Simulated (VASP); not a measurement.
B:

```xyz
8
Lattice="3.8834 0.0382 0.0057 0.0382 3.8341 0.0304 0.0057 0.0304 3.7670" Properties=species:S:1:pos:R:3 pbc="T T T"
B     1.1631    0.9422    0.9263
B     0.9235    0.9552    2.8519
B     0.9684    2.7715    0.9055
B     1.0814    3.1085    2.9004
B     3.0195    0.8298    1.0408
B     2.8424    0.9396    2.5956
B     2.7284    3.1661    1.2152
B     2.9826    2.8980    2.7765
```

| Quantity | Value |
| --- | --- |
| Program | VASP 6.6.1 |
| Task | relaxation of cell and atoms |
| Functional | PBE |
| Potentials or basis | VASP PAW PBE potentials, release 64 (B_h) |
| Cutoff | 1230 eV |
| k mesh | 6 × 6 × 6 |
| Occupations | gaussian, width 0.2 eV |
| Spin | no spin polarisation |

At the start: pressure 5.7 GPa; volume 7.01 Å³/atom.

Q: Where does the relaxation end?

A: Over 57 steps the energy falls by 1091.1 meV/atom and the volume is 7.43 Å³/atom (+5.9 %); space group P1 (No. 1, to 0.1 Å) before, C2/m (No. 12, to 0.1 Å).

The path:
| step | energy change (eV) | largest force (eV/Å) | pressure (GPa) | volume (Å³) |
| --- | --- | --- | --- | --- |
| 1 | 0.0000 | 5.2632 | 5.69 | 56.08 |
| 3 | -1.2845 | 1.1874 | -15.04 | 57.64 |
| 5 | -1.6951 | 1.0854 | 3.85 | 52.20 |
| 7 | -1.8081 | 0.9489 | 2.36 | 52.03 |
| 9 | -2.1144 | 0.7745 | -15.44 | 54.76 |
| 11 | -2.1980 | 0.8557 | -16.33 | 54.84 |
| 13 | -2.4920 | 1.2711 | -17.85 | 55.14 |
| 15 | -2.5399 | 1.3864 | -17.01 | 55.23 |
| 17 | -3.0509 | 2.6375 | 5.91 | 52.95 |
| 19 | -3.3811 | 1.9145 | 1.36 | 53.36 |
| 21 | -4.0467 | 6.0002 | 40.45 | 51.70 |
| 23 | -4.4985 | 3.7020 | 26.69 | 52.20 |
| 25 | -5.1113 | 3.8263 | 28.20 | 53.60 |
| 27 | -5.7443 | 1.9769 | 21.48 | 57.74 |
| 29 | -6.3575 | 1.4467 | 3.60 | 61.69 |
| 31 | -6.8080 | 1.2386 | -5.41 | 62.07 |
| 33 | -7.2503 | 1.5152 | -2.32 | 60.19 |
| 35 | -7.8657 | 1.5771 | 6.39 | 58.38 |
| 37 | -8.2351 | 0.6123 | 0.43 | 60.60 |
| 39 | -8.3707 | 0.6570 | -1.61 | 61.50 |
| 41 | -8.4909 | 0.6581 | -0.40 | 61.05 |
| 43 | -8.6357 | 0.4228 | -1.48 | 60.26 |
| 45 | -8.7065 | 0.1977 | 0.94 | 58.97 |
| 47 | -8.7166 | 0.1874 | 0.06 | 59.11 |
| 49 | -8.7231 | 0.1127 | -0.31 | 59.26 |
| 51 | -8.7269 | 0.0698 | 0.22 | 59.22 |
| 53 | -8.7282 | 0.0432 | 0.14 | 59.30 |
| 55 | -8.7286 | 0.0375 | -0.05 | 59.40 |
| 57 | -8.7288 | 0.0234 | 0.00 | 59.41 |

Final structure:
```
CELL_PARAMETERS angstrom
3.14978 0.21054 0.21564
0.17060 3.54565 0.52202
0.02932 0.42786 5.40068
ATOMIC_POSITIONS crystal
B 0.39472 0.14135 0.13076
B 0.10556 0.35853 0.86924
B 0.10613 0.85946 0.36919
B 0.39375 0.64068 0.63078
B 0.86966 0.31109 0.18702
B 0.63040 0.18887 0.81311
B 0.63092 0.69004 0.31346
B 0.86887 0.80998 0.68644
```

Caveat: a cell axis changed by over 15 % at a fixed basis, so the end point is rough.

The PBE cell relaxation behind this (8 atoms in its input) took 2.1 h on one MPI rank of Intel Xeon Platinum 8488C (Sapphire Rapids). Launch command: `mpirun -np 1 vasp_std > vasp.out`. The host was shared, so the time is rough.
